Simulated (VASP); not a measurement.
# B4N3 (P-6m2) in VASP: relaxation of cell and atoms with PBE

Aim: the relaxation of cell and atoms of B4N3 with PBE.

Program: VASP 6.6.1. These are calculated values, not measurements. Logs are shortened: lines on timing, memory, paths and dates and some standing lists are left out, and cuts for length are marked.

## Step 1: The cell of the first run

Symmetry: P-6m2, No. 187, hexagonal system. The conventional cell has a = 4.900 Å, b = 4.900 Å, c = 3.100 Å, α = 90.00°, β = 90.00°, γ = 120.00°. Within 1.9 Å of B (site symmetry mm2) lie 2 N at 1.41 Å. Within 1.9 Å of B (site symmetry -6m2) lie 3 N at 1.41 Å. N (site symmetry mm2) has 3 B at 1.41 Å within 1.9 Å.

## Step 2: Relaxation of cell and atoms, PBE

Contents of INCAR:

```
SYSTEM = B4N3
  PREC = Accurate
  ENCUT = 1330
  EDIFF = 1E-7
  ISMEAR = 0
  SIGMA = 0.2
  LREAL = .FALSE.
  LASPH = .TRUE.
  NELM = 120
  ALGO = Normal
  ISIF = 3
  LWAVE = .FALSE.
  LCHARG = .FALSE.
  GGA = PE
  IBRION = 2
  NSW = 36
  EDIFFG = -0.08
  GGA_COMPAT = .FALSE.
  NELMIN = 4
```

Contents of KPOINTS:

```
regular mesh
0
G
  4 4 5
  0 0 0
```

Contents of POSCAR:

```
B4N3
1.0
    4.9000000000      0.0000000000      0.0000000000
   -2.4500000000      4.2435244800      0.0000000000
    0.0000000000      0.0000000000      3.1000000000
B N
4 3
Direct
    0.5000000000      0.0000000000      0.0000000000
    0.0000000000      0.5000000000      0.0000000000
    0.5000000000      0.5000000000      0.0000000000
    0.0000000000      0.0000000000      0.0000000000
    0.1666700000      0.8333300000      0.0000000000
    0.6666600000      0.8333300000      0.0000000000
    0.1666700000      0.3333400000      0.0000000000
```

Potentials or basis: VASP PAW PBE potentials, release 64 (B_h, N_h).

The run is started by

```console
> cat potpaw_PBE.64/B_h/POTCAR potpaw_PBE.64/N_h/POTCAR > POTCAR
> mpirun -np 1 vasp_std > vasp.out
```

OUTCAR:

```text
SYSTEM = B4N3
   PREC = Accurate
   ENCUT = 1330
   EDIFF = 1E-7
   ISMEAR = 0
   LREAL = .FALSE.
   LASPH = .TRUE.
   NELM = 120
   ISIF = 3
   GGA = PE
   IBRION = 2
   NSW = 36
   EDIFFG = -0.08
   NELMIN = 4

 ion  position               nearest neighbor table
   1  0.500  0.000  0.000-   5 1.41   6 1.41
   2  0.000  0.500  0.000-   7 1.41   5 1.41
   3  0.500  0.500  0.000-   7 1.41   6 1.41
   4  0.000  0.000  0.000-   6 1.41   5 1.41   7 1.41
   5  0.167  0.833  0.000-   1 1.41   2 1.41   4 1.41
   6  0.667  0.833  0.000-   1 1.41   3 1.41   4 1.41
   7  0.167  0.333  0.000-   3 1.41   2 1.41   4 1.41

  LATTYP: Found a hexagonal cell.
 ALAT       =     4.9000000000
 C/A-ratio  =     0.6326530612

  Lattice vectors:

 A1 = (   4.9000000000,   0.0000000000,   0.0000000000)
 A2 = (  -2.4500000000,   4.2435244800,   0.0000000000)
 A3 = (   0.0000000000,   0.0000000000,   3.1000000000)

Analysis of symmetry for initial positions (statically):
=====================================================================
 Subroutine PRICEL returns:
 Original cell was already a primitive cell.

 Routine SETGRP: Setting up the symmetry group for a
 hexagonal supercell.

 Subroutine GETGRP returns: Found 12 space group operations
 (whereof 12 operations were pure point group operations)
 out of a pool of 24 trial point group operations.

The static configuration has the point symmetry D_3h.

Analysis of symmetry for dynamics (positions and initial velocities):
=====================================================================
 Subroutine PRICEL returns:
 Original cell was already a primitive cell.

 Routine SETGRP: Setting up the symmetry group for a
 hexagonal supercell.

 Subroutine GETGRP returns: Found 12 space group operations
 (whereof 12 operations were pure point group operations)
 out of a pool of 24 trial point group operations.

The dynamic configuration has the point symmetry D_3h.

 Subroutine INISYM returns: Found 12 space group operations
 (whereof 12 operations are pure point group operations),
 and found     1 'primitive' translations

----------------------------------------------------------------------------------------

                                     Primitive cell

  volume of cell :      64.4591

  direct lattice vectors                    reciprocal lattice vectors
     4.900000000  0.000000000  0.000000000     0.204081633  0.117826586  0.000000000
    -2.450000000  4.243524480  0.000000000     0.000000000  0.235653171  0.000000000
     0.000000000  0.000000000  3.100000000     0.000000000  0.000000000  0.322580645

  length of vectors
     4.900000000  4.900000001  3.100000000     0.235653171  0.235653171  0.322580645

  position of ions in fractional coordinates (direct lattice)
     0.500000000  0.000000000  0.000000000
     0.000000000  0.500000000  0.000000000
     0.500000000  0.500000000  0.000000000
     0.000000000  0.000000000  0.000000000
     0.166670000  0.833330000  0.000000000
     0.666660000  0.833330000  0.000000000
     0.166670000  0.333340000  0.000000000

  ion indices of the primitive-cell ions
   primitive index   ion index
                 1           1
                 2           2
                 3           3
                 4           4
                 5           5
                 6           6
                 7           7

----------------------------------------------------------------------------------------

 KPOINTS: regular mesh

Automatic generation of k-mesh.
 Grid dimensions read from file:
 generate k-points for:    4    4    5

 Generating k-lattice:

  Cartesian coordinates                     Fractional coordinates (reciprocal lattice)
     0.051020408  0.029456646  0.000000000     0.250000000  0.000000000  0.000000000
     0.000000000  0.058913293  0.000000000     0.000000000  0.250000000  0.000000000
     0.000000000  0.000000000  0.064516129     0.000000000  0.000000000  0.200000000

  Length of vectors
     0.058913293  0.058913293  0.064516129

  Shift w.r.t. Gamma in fractional coordinates (k-lattice)
     0.000000000  0.000000000  0.000000000

 Subroutine IBZKPT returns following result:
 ===========================================

 Found     12 irreducible k-points:

 Following reciprocal coordinates:
            Coordinates               Weight
  0.000000  0.000000  0.000000      1.000000
  0.250000  0.000000  0.000000      6.000000
  0.500000  0.000000  0.000000      3.000000
  0.250000  0.250000  0.000000      6.000000
  0.000000  0.000000  0.200000      2.000000
  0.250000  0.000000  0.200000     12.000000
  0.500000  0.000000  0.200000      6.000000
  0.250000  0.250000  0.200000     12.000000
  0.000000  0.000000  0.400000      2.000000
  0.250000  0.000000  0.400000     12.000000
  0.500000  0.000000  0.400000      6.000000
  0.250000  0.250000  0.400000     12.000000
   k-points           NKPTS =     12   k-points in BZ     NKDIM =     12   number of bands    NBANDS=     17
   number of dos      NEDOS =    301   number of ions     NIONS =      7
   total plane-waves  NPLWV = 144000
   dimension x,y,z NGX =    60 NGY =   60 NGZ =   40
   dimension x,y,z NGXF=   120 NGYF=  120 NGZF=   80
   ions per type =               4   3
   NGX,Y,Z   is equivalent  to a cutoff of  20.36, 20.36, 21.45 a.u.
   NGXF,Y,Z  is equivalent  to a cutoff of  40.71, 40.71, 42.90 a.u.
 SYSTEM =  B4N3
   PREC   = accura    normal or accurate (medium, high low for compatibility)
   ISTART =      0    job   : 0-new  1-cont  2-samecut
   ICHARG =      2    charge: 1-file 2-atom 10-const
   ISPIN  =      1    spin polarized calculation?
   LNONCOLLINEAR =      F non collinear calculations
   LSORBIT =      F    spin-orbit coupling
   LASPH  =      T    aspherical Exc in radial PAW
   ENCUT  = 1330.0 eV  97.75 Ry    9.89 a.u.  14.57 14.57  9.22*2*pi/ulx,y,z
   NELM   =    120;   NELMIN=  4; NELMDL= -5     # of ELM steps
   EDIFF  = 0.1E-06   stopping-criterion for ELM
   LREAL  =      F    real-space projection
   EDIFFG = -.8E-01   stopping-criterion for IOM
   NSW    =     36    number of steps for IOM
   IBRION =      2    ionic relax: 0-MD 1-quasi-New 2-CG
   NFREE  =      1    steps in history (QN), initial steepest desc. (CG)
   ISIF   =      3    stress and relaxation
   ISYM   =      2    0-nonsym 1-usesym 2-fastsym
   POTIM  = 0.5000    time-step for ionic-motion
   TEBEG  =    0.0;   TEEND  =   0.0 temperature during run
   PSTRESS=    0.0 pullay stress
   NELECT =      27.0000    total number of electrons
   NUPDOWN=      -1.0000    fix difference up-down
   EMIN   =  10.00;   EMAX   =-10.00  energy-range for DOS
   EFERMI =   0.00;   METHOD = LEGACY
   ISMEAR =     0;   SIGMA  =   0.20  broadening in eV -4-tet -1-fermi 0-gaus
   EFERMI_NEDOS =   21; number of points for ismear=-14 and -15
   IALGO  =     38    algorithm
   IMIX   =      4    mixing-type and parameters
     AMIX     =   0.40;   BMIX     =  1.00
     AMIX_MAG =   1.60;   BMIX_MAG =  1.00
  volume/ion in A,a.u.               =       9.21        62.14
  Fermi-wavevector in a.u.,A,eV,Ry     =   1.224902  2.314729 20.413968  1.500384
  Thomas-Fermi vector in A             =   2.359959
   LORBIT       =      0    0 simple, 1 ext, 2 COOP (PROOUT), +10 PAW based schemes
   GGA     = PE    functional components
   LHFCALC =     F    Hartree Fock is set to
   AEXX    =    0.0000 exact exchange contribution
   IVDW    =     0    specifies the selected vdW correction
   LEPSILON=     F    determine dielectric tensor
   LRPA    =     F    only Hartree local field effects (RPA)
 conjugate gradient relaxation of ions
 non-spin polarized calculation
 Gauss-broadening in eV      SIGMA  =   0.20
  energy-cutoff  :     1330.00
  volume of cell :       64.46
 maximum number of plane-waves:      7225
 NGX is ok and might be reduce to    60

--------------------------------------- Ionic step        1  -------------------------------------------

 number of electron      27.0000000 magnetization

 Free energy of the ion-electron system (eV)
  ---------------------------------------------------
  ext. energy  EPLUGINS =         0.00000000
  ---------------------------------------------------
  free energy    TOTEN  =       -54.70191082 eV

  energy without entropy =      -54.68624183  energy(sigma->0) =      -54.69407632

------------------------ aborting loop because EDIFF is reached ----------------------------------------

  FORCE on cell =-STRESS in cart. coord.  units (eV):
  Direction    XX          YY          ZZ          XY          YZ          ZX
  --------------------------------------------------------------------------------------
  -------------------------------------------------------------------------------------
  Total        2.7420074      2.7420074      0.7701162      0.0000000      0.0000000      0.0000000
  in kB       68.1545293     68.1545293     19.1417812      0.0000000      0.0000000      0.0000000
  external PRESSURE =      51.8169466 kB  Pullay stress =       0.0000000 kB

 VOLUME and BASIS-vectors are now :
 -----------------------------------------------------------------------------
  energy-cutoff  :     1330.00
  volume of cell :       64.46
      direct lattice vectors                 reciprocal lattice vectors
     4.900000000  0.000000000  0.000000000     0.204081633  0.117826586  0.000000000
    -2.450000000  4.243524480  0.000000000     0.000000000  0.235653171  0.000000000
     0.000000000  0.000000000  3.100000000     0.000000000  0.000000000  0.322580645
[... 247 lines left out ...]
 POSITION                                       TOTAL-FORCE (eV/Angst)
 -----------------------------------------------------------------------------------
      2.43545      0.06858      0.00000        -0.000000     -0.013794     -0.000000
      3.59379      2.07488      0.00000         0.011946      0.006897      0.000000
      1.27711      2.07488      0.00000        -0.011946      0.006897      0.000000
     -0.00000      0.00000      0.00000        -0.000000      0.000000      0.000000
     -1.22129      3.51733      0.00000         0.035169     -0.020305     -0.000000
      1.22129      3.51733      0.00000        -0.035169     -0.020305     -0.000000
      0.00000      1.40199      3.13270         0.000000      0.040610      0.000000
 -----------------------------------------------------------------------------------
    total drift:                               -0.000000     -0.000000     -0.000000

  FREE ENERGIE OF THE ION-ELECTRON SYSTEM (eV)
  ---------------------------------------------------
  free  energy   TOTEN  =       -54.8667100759 eV

  energy  without entropy=      -54.8524334286  energy(sigma->0) =      -54.85957175

--------------------------------------- Ionic step        8  -------------------------------------------

 number of electron      27.0000000 magnetization

 Free energy of the ion-electron system (eV)
  ---------------------------------------------------
  ext. energy  EPLUGINS =         0.00000000
  ---------------------------------------------------
  free energy    TOTEN  =       -54.86865182 eV

  energy without entropy =      -54.85440584  energy(sigma->0) =      -54.86152883

 E-fermi :   6.5257     XC(G=0): -10.3536

 val. band max:        6.4762179264   @ k =   0.5000   0.0000   0.2000
 cond. band min:       6.6505087072   @ k =   0.2500   0.2500   0.0000
 fundamental gap:      0.1742907807
 Fermi energy:         6.5256976806

 k-point     1 :       0.0000    0.0000    0.0000
  band No.  band energies     occupation
      1     -14.4065      2.00000
      2     -11.5312      2.00000
      3     -11.5312      2.00000
      4      -5.8909      2.00000
      5      -5.0398      2.00000
      6      -5.0398      2.00000
[... 9 lines left out ...]
     16       9.2906      0.00000
     17       9.9021      0.00000
[... 240 lines left out ...]
 POSITION                                       TOTAL-FORCE (eV/Angst)
 -----------------------------------------------------------------------------------
      2.43571      0.06806      3.14425         0.000000     -0.000584     -0.000000
      3.59462      2.07535      0.00000         0.000506      0.000292      0.000000
      1.27680      2.07535      0.00000        -0.000506      0.000292      0.000000
      4.87142      0.00000      0.00000         0.000000     -0.000000      0.000000
     -1.22126      3.51761      0.00000         0.019658     -0.011350     -0.000000
      1.22126      3.51761      0.00000        -0.019658     -0.011350     -0.000000
      0.00000      1.40233      0.00000         0.000000      0.022699      0.000000
 -----------------------------------------------------------------------------------
    total drift:                               -0.000000     -0.000000     -0.000000

  FREE ENERGIE OF THE ION-ELECTRON SYSTEM (eV)
  ---------------------------------------------------
  free  energy   TOTEN  =       -54.8686518160 eV

  energy  without entropy=      -54.8544058443  energy(sigma->0) =      -54.86152883

 reached required accuracy - stopping structural energy minimisation
```

It took 8.6 min on 1 thread of Intel Xeon Platinum 8259CL at 2.50GHz (Skylake/Cascade Lake), shared host; peak memory 0.4 GiB.

Results:

- Free energy: -54.8687 eV
- Relaxed volume: 9.23 Å³/atom
- Relaxed cell: a = 4.871 Å, b = 4.871 Å, c = 3.144 Å, α = 90.00°, β = 90.00°, γ = 120.00°
- Space group after relaxing (to 0.1 Å): P-6m2 (No. 187)
- Energy gained by relaxing: 23.8 meV/atom
- Ionic steps: 8
- Pressure after relaxing: 0.6 GPa
- Largest force after relaxing: 0.023 eV/Å
- Band gap on the k mesh: zero (an odd number of electrons rules out a gap without spin polarisation)

Forces in eV/Å, atoms in the order of the input:
```
B    0.000 -0.001  0.000
B    0.001  0.000  0.000
B   -0.001  0.000  0.000
B    0.000  0.000  0.000
N    0.020 -0.011  0.000
N   -0.020 -0.011  0.000
N    0.000  0.023  0.000
```

Stress tensor (GPa, compression positive):
```
0.34 0.00 0.00
0.00 0.34 0.00
0.00 0.00 1.14
```

The path:
| step | energy change (eV) | largest force (eV/Å) | pressure (GPa) | volume (Å³) |
| --- | --- | --- | --- | --- |
| 1 | 0.0000 | 1.6782 | 5.18 | 64.46 |
| 2 | 0.1499 | 1.4584 | -13.81 | 67.27 |
| 3 | -0.1048 | 0.4059 | -3.01 | 65.51 |
| 4 | -0.1611 | 0.1703 | -0.76 | 64.61 |
| 5 | -0.1620 | 0.2431 | -0.44 | 64.48 |
| 6 | -0.1564 | 0.5524 | 2.72 | 64.17 |
| 7 | -0.1648 | 0.0406 | 0.70 | 64.37 |
| 8 | -0.1667 | 0.0227 | 0.61 | 64.62 |

Final structure:
```
B N
1.0
     4.87142    0.00000    0.00000
    -2.43571    4.21877    0.00000
     0.00000    0.00000    3.14425
B N
4 3
Direct
  0.50807 0.01613 0.00000
  0.98387 0.49193 0.00000
  0.50807 0.49193 0.00000
  0.00000 0.00000 0.00000
  0.16620 0.83380 0.00000
  0.66760 0.83380 0.00000
  0.16620 0.33240 0.00000
```

Caveat: the k points lie up to 0.40 Å⁻¹ apart in the final cell, too coarse for converged energies and pressures of a metal; this functional lacks dispersion, which binds layers or chains, so the pressure and a relaxed spacing across them are unreliable; an odd number of electrons without spin polarisation forces a metal; a magnetic or distorted state may lie lower.

The gap in the log of VASP goes by the Fermi energy; the results here count the filled bands.